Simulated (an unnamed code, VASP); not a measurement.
One calculation of Te, two programs

```
Te
1.0
     4.56280    0.00000    0.00000
    -2.28140    3.95150    0.00000
     0.00000    0.00000    7.52861
Te
4
Cartesian
  0.0000 2.6343 3.2938
  2.2814 1.3172 7.0581
  2.2814 1.3172 4.2348
  0.0000 2.6343 0.4705
```

Alike in both runs: task relaxation of cell and atoms; functional PBE; k mesh 6 × 6 × 2; occupations gaussian, width 0.1 eV; no spin polarisation.

|  | VASP | unnamed code |
| --- | --- | --- |
| version | VASP 6.6.1 | unnamed code |
| potentials or method | VASP PAW PBE potentials, release 64 (Te), cutoff 600 eV | scalar-relativistic, plane waves, PAW |
| valence electrons in the cell | 24 | 64 |

VASP gave:

| Quantity | Value |
| --- | --- |
| gap on the k mesh at the Fermi level, each at its own relaxed structure (eV) | none |
| relaxed volume (Å³/atom) | 56.45 |
| relaxed cell length with the largest relative difference (Å) | 10.672 |

Q: Which values does the unnamed code return?

A: gap on the k mesh at the Fermi level, each at its own relaxed structure (eV): none; relaxed volume (Å³/atom): 55.04; relaxed cell length with the largest relative difference (Å): 10.440.

A gap of «none» marks a metal or a gap that the smearing closes. VASP's potentials hold 24 valence electrons a cell and the unnamed code's 64, so a difference there can come from the potentials and not from the codes.

The k mesh is coarse, so the values compare programs but aren't converged. Neither program's run includes spin-orbit coupling. Noted on VASP's run: the volume moved by over 15 %; too few bands were computed for a metal, which touches its energy and stress.
